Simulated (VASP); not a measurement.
# Li2Pt (P6/mmm) in VASP: a series of runs

Li2Pt is run at these levels: LDA; tasks: relaxation of cell and atoms, single point.

Everything below comes from runs of VASP 6.6.1. Logs are shortened: lines on timing, memory, paths and dates and some standing lists are left out, and cuts for length are marked.

## 1. The cell of the first run

It takes space group P6/mmm (No. 191, hexagonal). Conventional cell: a = 3.490 Å, b = 3.490 Å, c = 3.839 Å, α = 90.00°, β = 90.00°, γ = 120.00°. Within 3.9 Å of Pt (site symmetry 6/mmm) lie 12 Li at 2.78 Å and 8 Pt at 3.49 to 3.84 Å. Within 2.8 Å of Li (site symmetry -6m2) lie 3 Li at 2.01 Å and 6 Pt at 2.78 Å.

## 2. Relaxation of cell and atoms, LDA, target pressure 5 GPa, at which the enthalpy is minimised

INCAR

```
PREC = Accurate
ENCUT = 750
EDIFF = 1E-7
ISMEAR = 0
SIGMA = 0.1
LREAL = F
LASPH = T
NELM = 120
ALGO = Normal
ISIF = 3
LWAVE = F
LCHARG = F
GGA = CA
IBRION = 2
NSW = 80
EDIFFG = -0.03
PSTRESS = 50.0
GGA_COMPAT = F
NELMIN = 4
```

KPOINTS

```
Automatic mesh
0
Gamma
  8 8 7
```

POSCAR

```
Li2Pt
1.0
    3.4900000000      0.0000000000      0.0000000000
   -1.7450000000      3.0224286592      0.0000000000
    0.0000000000      0.0000000000      3.8390000000
Pt Li
1 2
Direct
    0.0000000000      0.0000000000      0.0000000000
    0.3333333333      0.6666666667      0.5000000000
    0.6666666667      0.3333333333      0.5000000000
```

Potentials or basis: VASP PAW LDA potentials, release 64 (Pt, Li_sv).

Run with:

```
$ cat potpaw_LDA.64/Pt/POTCAR potpaw_LDA.64/Li_sv/POTCAR > POTCAR
$ mpirun -np 1 vasp_std > vasp.out
```

OUTCAR:

```text
PREC = Accurate
   ENCUT = 750
   EDIFF = 1E-7
   ISMEAR = 0
   LREAL = F
   LASPH = T
   NELM = 120
   ISIF = 3
   GGA = CA
   IBRION = 2
   NSW = 80
   EDIFFG = -0.03
   PSTRESS = 50.0
   NELMIN = 4

 ion  position               nearest neighbor table
   1  0.000  0.000  0.000-   2 2.78   3 2.78   2 2.78   3 2.78   2 2.78   2 2.78   3 2.78   3 2.78
                             3 2.78   3 2.78   2 2.78   2 2.78
   2  0.333  0.667  0.500-   3 2.01   3 2.01   3 2.01   1 2.78   1 2.78   1 2.78   1 2.78   1 2.78
                             1 2.78
   3  0.667  0.333  0.500-   2 2.01   2 2.01   2 2.01   1 2.78   1 2.78   1 2.78   1 2.78   1 2.78
                             1 2.78

  LATTYP: Found a hexagonal cell.
 ALAT       =     3.4900000000
 C/A-ratio  =     1.1000000000

  Lattice vectors:

 A1 = (   3.4900000000,   0.0000000000,   0.0000000000)
 A2 = (  -1.7450000000,   3.0224286592,   0.0000000000)
 A3 = (   0.0000000000,   0.0000000000,   3.8390000000)

Analysis of symmetry for initial positions (statically):
=====================================================================
 Subroutine PRICEL returns:
 Original cell was already a primitive cell.

 Routine SETGRP: Setting up the symmetry group for a
 hexagonal supercell.

 Subroutine GETGRP returns: Found 24 space group operations
 (whereof 24 operations were pure point group operations)
 out of a pool of 24 trial point group operations.

The static configuration has the point symmetry D_6h.

Analysis of symmetry for dynamics (positions and initial velocities):
=====================================================================
 Subroutine PRICEL returns:
 Original cell was already a primitive cell.

 Routine SETGRP: Setting up the symmetry group for a
 hexagonal supercell.

 Subroutine GETGRP returns: Found 24 space group operations
 (whereof 24 operations were pure point group operations)
 out of a pool of 24 trial point group operations.

The dynamic configuration has the point symmetry D_6h.

 Subroutine INISYM returns: Found 24 space group operations
 (whereof 24 operations are pure point group operations),
 and found     1 'primitive' translations

----------------------------------------------------------------------------------------

                                     Primitive cell

  volume of cell :      40.4948

  direct lattice vectors                    reciprocal lattice vectors
     3.490000000  0.000000000  0.000000000     0.286532951  0.165429877  0.000000000
    -1.745000000  3.022428659  0.000000000     0.000000000  0.330859753  0.000000000
     0.000000000  0.000000000  3.839000000     0.000000000  0.000000000  0.260484501

  length of vectors
     3.490000000  3.490000000  3.839000000     0.330859753  0.330859753  0.260484501

  position of ions in fractional coordinates (direct lattice)
     0.000000000  0.000000000  0.000000000
     0.333333333  0.666666667  0.500000000
     0.666666667  0.333333333  0.500000000

  ion indices of the primitive-cell ions
   primitive index   ion index
                 1           1
                 2           2
                 3           3

----------------------------------------------------------------------------------------

 KPOINTS: Automatic mesh

Automatic generation of k-mesh.
 Grid dimensions read from file:
 generate k-points for:    8    8    7

 Generating k-lattice:

  Cartesian coordinates                     Fractional coordinates (reciprocal lattice)
     0.035816619  0.020678735  0.000000000     0.125000000  0.000000000  0.000000000
     0.000000000  0.041357469  0.000000000     0.000000000  0.125000000  0.000000000
     0.000000000  0.000000000  0.037212072     0.000000000  0.000000000  0.142857143

  Length of vectors
     0.041357469  0.041357469  0.037212072

  Shift w.r.t. Gamma in fractional coordinates (k-lattice)
     0.000000000  0.000000000  0.000000000

 Subroutine IBZKPT returns following result:
 ===========================================

 Found     40 irreducible k-points:

 Following reciprocal coordinates:
            Coordinates               Weight
  0.000000  0.000000  0.000000      1.000000
  0.125000  0.000000  0.000000      6.000000
  0.250000  0.000000  0.000000      6.000000
  0.375000  0.000000  0.000000      6.000000
  0.500000  0.000000  0.000000      3.000000
  0.125000  0.125000  0.000000      6.000000
[... 16 lines left out ...]
  0.250000  0.000000  0.285714     12.000000
  0.375000  0.000000  0.285714     12.000000
 [... further k-points ...]
   k-points           NKPTS =     40   k-points in BZ     NKDIM =     40   number of bands    NBANDS=     12
   number of dos      NEDOS =    301   number of ions     NIONS =      3
   total plane-waves  NPLWV =  36864
   dimension x,y,z NGX =    32 NGY =   32 NGZ =   36
   dimension x,y,z NGXF=    64 NGYF=   64 NGZF=   72
   ions per type =               1   2
   NGX,Y,Z   is equivalent  to a cutoff of  15.24, 15.24, 15.59 a.u.
   NGXF,Y,Z  is equivalent  to a cutoff of  30.49, 30.49, 31.18 a.u.
 SYSTEM =  unknown system
   PREC   = accura    normal or accurate (medium, high low for compatibility)
   ISTART =      0    job   : 0-new  1-cont  2-samecut
   ICHARG =      2    charge: 1-file 2-atom 10-const
   ISPIN  =      1    spin polarized calculation?
   LNONCOLLINEAR =      F non collinear calculations
   LSORBIT =      F    spin-orbit coupling
   LASPH  =      T    aspherical Exc in radial PAW
   ENCUT  =  750.0 eV  55.12 Ry    7.42 a.u.   7.79  7.79  8.57*2*pi/ulx,y,z
   NELM   =    120;   NELMIN=  4; NELMDL= -5     # of ELM steps
   EDIFF  = 0.1E-06   stopping-criterion for ELM
   LREAL  =      F    real-space projection
   EDIFFG = -.3E-01   stopping-criterion for IOM
   NSW    =     80    number of steps for IOM
   IBRION =      2    ionic relax: 0-MD 1-quasi-New 2-CG
   NFREE  =      1    steps in history (QN), initial steepest desc. (CG)
   ISIF   =      3    stress and relaxation
   ISYM   =      2    0-nonsym 1-usesym 2-fastsym
   POTIM  = 0.5000    time-step for ionic-motion
   TEBEG  =    0.0;   TEEND  =   0.0 temperature during run
   PSTRESS=   50.0 pullay stress
   NELECT =      16.0000    total number of electrons
   NUPDOWN=      -1.0000    fix difference up-down
   EMIN   =  10.00;   EMAX   =-10.00  energy-range for DOS
   EFERMI =   0.00;   METHOD = LEGACY
   ISMEAR =     0;   SIGMA  =   0.10  broadening in eV -4-tet -1-fermi 0-gaus
   EFERMI_NEDOS =   21; number of points for ismear=-14 and -15
   IALGO  =     38    algorithm
   IMIX   =      4    mixing-type and parameters
     AMIX     =   0.40;   BMIX     =  1.00
     AMIX_MAG =   1.60;   BMIX_MAG =  1.00
  volume/ion in A,a.u.               =      13.50        91.09
  Fermi-wavevector in a.u.,A,eV,Ry     =   1.201291  2.270111 19.634575  1.443101
  Thomas-Fermi vector in A             =   2.337104
   LORBIT       =      0    0 simple, 1 ext, 2 COOP (PROOUT), +10 PAW based schemes
   GGA     = CA    functional components
   LHFCALC =     F    Hartree Fock is set to
   AEXX    =    0.0000 exact exchange contribution
   IVDW    =     0    specifies the selected vdW correction
   LEPSILON=     F    determine dielectric tensor
   LRPA    =     F    only Hartree local field effects (RPA)
 conjugate gradient relaxation of ions
 non-spin polarized calculation
 Gauss-broadening in eV      SIGMA  =   0.10
  energy-cutoff  :      750.00
  volume of cell :       40.49
 maximum number of plane-waves:      1907
 NGX is ok and might be reduce to    32

--------------------------------------- Ionic step        1  -------------------------------------------

 number of electron      16.0000004 magnetization

 Free energy of the ion-electron system (eV)
  ---------------------------------------------------
  ext. energy  EPLUGINS =         0.00000000
  ---------------------------------------------------
  free energy    TOTEN  =       -11.43166842 eV

  energy without entropy =      -11.41976874  energy(sigma->0) =      -11.42571858

------------------------ aborting loop because EDIFF is reached ----------------------------------------

  FORCE on cell =-STRESS in cart. coord.  units (eV):
  Direction    XX          YY          ZZ          XY          YZ          ZX
  --------------------------------------------------------------------------------------
  -------------------------------------------------------------------------------------
  Total       -0.2985863     -0.2985863     -5.8117590      0.0000000      0.0000000      0.0000000
  in kB      -11.8135637    -11.8135637   -229.9421473      0.0000000      0.0000000      0.0000000
  external PRESSURE =    -134.5230916 kB  Pullay stress =      50.0000000 kB
[... 100 lines left out ...]
  energy  without entropy=      -12.0328692626  energy(sigma->0) =      -12.03378969

  enthalpy is  TOTEN    =       -11.0686302203 eV   P V=        0.9660798945

[... ionic steps 4 to 15 ...]

--------------------------------------- Ionic step       16  -------------------------------------------

 number of electron      15.9999999 magnetization

------------------------ aborting loop because EDIFF is reached ----------------------------------------
[... 73 lines left out ...]
--------------------------------------- Ionic step       18  -------------------------------------------

 number of electron      15.9999999 magnetization

 Free energy of the ion-electron system (eV)
  ---------------------------------------------------
  ext. energy  EPLUGINS =         0.00000000
  ---------------------------------------------------
  free energy    TOTEN  =       -13.06968544 eV

  energy without entropy =      -13.05997994  energy(sigma->0) =      -13.06483269

 E-fermi :   6.2103     XC(G=0): -10.9896

 val. band max:        6.1937231448   @ k =   0.5000   0.0000   0.2857
 cond. band min:       6.2443318504   @ k =   0.2500   0.1250   0.4286
 fundamental gap:      0.0506087055
 Fermi energy:         6.2102913289

 k-point     1 :       0.0000    0.0000    0.0000
  band No.  band energies     occupation
      1     -38.4374      2.00000
      2     -38.2577      2.00000
      3      -1.0047      2.00000
      4       1.2131      2.00000
      5       2.4092      2.00000
      6       2.4092      2.00000
      7       5.4212      2.00000
      8       5.4212      2.00000
      9      10.3216      0.00000
     10      10.3216      0.00000
     11      13.1999      0.00000
     12      13.1999      0.00000
[... 331 lines left out ...]
 k-point    24 :       0.3750    0.0000    0.2857
  band No.  band energies     occupation
      1     -38.3638      2.00000
      2     -38.2793      2.00000
      3       1.9880      2.00000
      4       2.3921      2.00000
      5       2.5927      2.00000
      6       3.3764      2.00000
      7       3.7657      2.00000
      8       3.9211      2.00000
      9       7.2949      0.00000
     10      10.4066      0.00000
     11      13.8947      0.00000
     12      15.1286      0.00000

 [... further k-points ...]

------------------------ aborting loop because EDIFF is reached ----------------------------------------

  FORCE on cell =-STRESS in cart. coord.  units (eV):
  Direction    XX          YY          ZZ          XY          YZ          ZX
  --------------------------------------------------------------------------------------
  -------------------------------------------------------------------------------------
  Total        1.1161893      1.1161893      1.1428103      0.0000000     -0.0000000     -0.0000000
  in kB       49.7055646     49.7055646     50.8910376      0.0000000     -0.0000000     -0.0000000
  external PRESSURE =       0.1007223 kB  Pullay stress =      50.0000000 kB
[... 22 lines left out ...]
  energy  without entropy=      -13.0599799385  energy(sigma->0) =      -13.06483269

  enthalpy is  TOTEN    =       -11.9468842922 eV   P V=        1.1228011466

 reached required accuracy - stopping structural energy minimisation
```

Run time: 4.2 min. Hardware: 1 thread of Intel Xeon 8481C, shared host; peak memory 0.2 GiB.

What came out:

* Free energy: -13.0697 eV
* Relaxed volume: 11.99 Å³/atom
* Relaxed cell: a = 4.004 Å, b = 4.004 Å, c = 2.592 Å, α = 90.00°, β = 90.00°, γ = 120.00°
* Space group after relaxing (to 0.1 Å): P6/mmm (No. 191)
* Energy change on relaxing (the run minimises the enthalpy): -546.0 meV/atom
* Ionic steps: 18
* Pressure after relaxing: 5.0 GPa
* Band gap on the k mesh: zero (bands 8 and 9 overlap by 1.05 eV)

Stress tensor (GPa, compression positive):
```
4.97 0.00 0.00
0.00 4.97 0.00
0.00 0.00 5.09
```

Step by step:
| step | energy change (eV) | largest force (eV/Å) | pressure (GPa) | volume (Å³) |
| --- | --- | --- | --- | --- |
| 1 | 0.0000 | 0.0000 | -8.45 | 40.49 |
| 2 | -0.5237 | 0.0000 | 2.04 | 34.11 |
| 3 | -0.6030 | 0.0000 | 12.92 | 30.96 |
| 4 | -1.0384 | 0.0000 | 15.32 | 31.01 |
| 5 | -1.2072 | 0.0000 | 22.06 | 30.68 |
| 6 | -1.6327 | 0.0000 | 4.02 | 35.99 |
| 7 | -1.6288 | 0.0000 | 4.30 | 35.86 |
| 8 | -1.6254 | 0.0000 | 4.56 | 35.75 |
| 9 | -1.6280 | 0.0000 | 4.90 | 35.76 |
| 10 | -1.6286 | 0.0000 | 6.11 | 35.75 |
| 11 | -1.6303 | 0.0000 | 5.30 | 35.76 |
| 12 | -1.6301 | 0.0000 | 5.84 | 35.75 |
| 13 | -1.6307 | 0.0000 | 5.53 | 35.76 |
| 14 | -1.6307 | 0.0000 | 5.59 | 35.76 |
| 15 | -1.6406 | 0.0000 | 4.99 | 36.08 |
| 16 | -1.6356 | 0.0000 | 5.35 | 35.90 |
| 17 | -1.6401 | 0.0000 | 4.74 | 36.05 |
| 18 | -1.6380 | 0.0000 | 5.01 | 35.98 |

Final structure:
```
CELL_PARAMETERS angstrom
4.00359 0.00000 0.00000
-2.00180 3.46721 0.00000
0.00000 0.00000 2.59187
ATOMIC_POSITIONS crystal
Pt 0.00000 0.00000 0.00000
Li 0.33333 0.66667 0.50000
Li 0.66667 0.33333 0.50000
```

Levels at points of the mesh, in eV from the Fermi level:
| k point | band 4 | band 5 | band 6 | band 7 | band 8 | band 9 | band 10 | band 11 | band 12 |
| --- | --- | --- | --- | --- | --- | --- | --- | --- | --- |
| (0.00, 0.00, 0.00) | -5.00 | -3.80 | -3.80 | -0.79 | -0.79 | 4.11 | 4.11 | 6.99 | 6.99 |
| (0.50, 0.00, 0.00) | -4.37 | -2.56 | -2.49 | -2.02 | -0.97 | -0.82 | 0.41 | 8.71 | 13.10 |

Caveat: the cell is relaxed towards a set pressure, so the run minimises the enthalpy, not the energy; a cell axis changed by over 15 % at a fixed basis, so the end point is rough; spin-orbit coupling is left out, which moves the levels of the heavy elements.

## 3. Single point, LDA

This run uses another cell than the first one, of 11.33 Å³/atom.

INCAR

```
  PREC = Accurate
  ENCUT = 750
  EDIFF = 1E-6
  ISMEAR = 0
  SIGMA = 0.1
  LREAL = F
  LASPH = T
  NELM = 120
  ALGO = Normal
  ISIF = 2
  LWAVE = F
  LCHARG = F
  NBANDS = 15
  GGA_COMPAT = F
```

KPOINTS

```
regular mesh
0
Gamma
  8 8 7
```

POSCAR

```
Li2Pt
1.0
    3.8797251656      0.0000000000      0.0000000000
   -1.9398625828      3.3599405531      0.0000000000
    0.0000000000      0.0000000000      2.6063908548
Pt Li
1 2
Direct
    0.0000000000      0.0000000000      0.0000000000
    0.3333333333      0.6666666667      0.5000000000
    0.6666666667      0.3333333333      0.5000000000
```

Potentials or basis: VASP PAW LDA potentials, release 64 (Pt, Li_sv).

Run with:

```
$ cat potpaw_LDA.64/Pt/POTCAR potpaw_LDA.64/Li_sv/POTCAR > POTCAR
$ mpirun -np 1 vasp_std > vasp.out
```

OUTCAR:

```text
PREC = Accurate
   ENCUT = 750
   EDIFF = 1E-6
   ISMEAR = 0
   LREAL = F
   LASPH = T
   NELM = 120
   ISIF = 2

 ion  position               nearest neighbor table
   1  0.000  0.000  0.000-   2 2.59   3 2.59   2 2.59   3 2.59   2 2.59   2 2.59   3 2.59   3 2.59
                             3 2.59   3 2.59   2 2.59   2 2.59
   2  0.333  0.667  0.500-   3 2.24   3 2.24   3 2.24   1 2.59   1 2.59   1 2.59   1 2.59   1 2.59
                             1 2.59
   3  0.667  0.333  0.500-   2 2.24   2 2.24   2 2.24   1 2.59   1 2.59   1 2.59   1 2.59   1 2.59
                             1 2.59

  LATTYP: Found a hexagonal cell.
 ALAT       =     3.8797251656
 C/A-ratio  =     0.6717978062

  Lattice vectors:

 A1 = (   3.8797251656,   0.0000000000,   0.0000000000)
 A2 = (  -1.9398625828,   3.3599405531,   0.0000000000)
 A3 = (   0.0000000000,   0.0000000000,   2.6063908548)

Analysis of symmetry for initial positions (statically):
=====================================================================
 Subroutine PRICEL returns:
 Original cell was already a primitive cell.

 Routine SETGRP: Setting up the symmetry group for a
 hexagonal supercell.

[... 187 lines left out ...]
     10      11.3273      0.00000
     11      14.2661      0.00000
     12      14.2661      0.00000
     13      17.1258      0.00000
     14      17.9951      0.00000
[... 401 lines left out ...]
      2     -37.6674      2.00000
      3       2.3551      2.00000
      4       2.8025      2.00000
      5       3.0446      2.00000
      6       3.8215      2.00000
      7       4.2440      2.00000
      8       4.4187      2.00000
      9       7.8983      0.00000
     10      11.1988      0.00000
     11      14.5797      0.00000
     12      16.1649      0.00000
     13      16.5418      0.00000
     14      19.4949      0.00000
     15      21.8393      0.00000

 [... further k-points ...]

------------------------ aborting loop because EDIFF is reached ----------------------------------------

  FORCE on cell =-STRESS in cart. coord.  units (eV):
  Direction    XX          YY          ZZ          XY          YZ          ZX
  --------------------------------------------------------------------------------------
  -------------------------------------------------------------------------------------
  Total        2.1334963      2.1334963      2.1773002      0.0000000      0.0000000      0.0000000
  in kB      100.6075060    100.6075060    102.6731283      0.0000000      0.0000000      0.0000000
  external PRESSURE =     101.2960468 kB  Pullay stress =       0.0000000 kB

 VOLUME and BASIS-vectors are now :
 -----------------------------------------------------------------------------
  energy-cutoff  :      750.00
  volume of cell :       33.98
      direct lattice vectors                 reciprocal lattice vectors
     3.879725166  0.000000000  0.000000000     0.257750216  0.148812157  0.000000000
    -1.939862583  3.359940553  0.000000000     0.000000000  0.297624313  0.000000000
     0.000000000  0.000000000  2.606390855     0.000000000  0.000000000  0.383672310

 POSITION                                       TOTAL-FORCE (eV/Angst)
 -----------------------------------------------------------------------------------
      0.00000      0.00000      0.00000        -0.000000      0.000000     -0.000000
     -0.00000      2.23996      1.30320        -0.000000      0.000000      0.000000
      1.93986      1.11998      1.30320         0.000000     -0.000000     -0.000000
 -----------------------------------------------------------------------------------
    total drift:                                0.000000      0.000000     -0.000000

  FREE ENERGIE OF THE ION-ELECTRON SYSTEM (eV)
  ---------------------------------------------------
  free  energy   TOTEN  =       -12.9804812350 eV

  energy  without entropy=      -12.9676714474  energy(sigma->0) =      -12.97407634
```

Wall time 18 s (1 thread of Intel Xeon (Emerald Rapids), shared host); peak memory 0.18 GiB.

Results:

* Free energy: -12.9805 eV
* Pressure: 10.1 GPa
* Band gap on the k mesh: zero (bands 8 and 9 overlap by 1.03 eV)

Caveat: the cell stands under pressure; spin-orbit coupling is left out, which moves the levels of the heavy elements.

[end of part 1 of 2]

The gap in the log of VASP goes by the Fermi energy; the results here count the filled bands.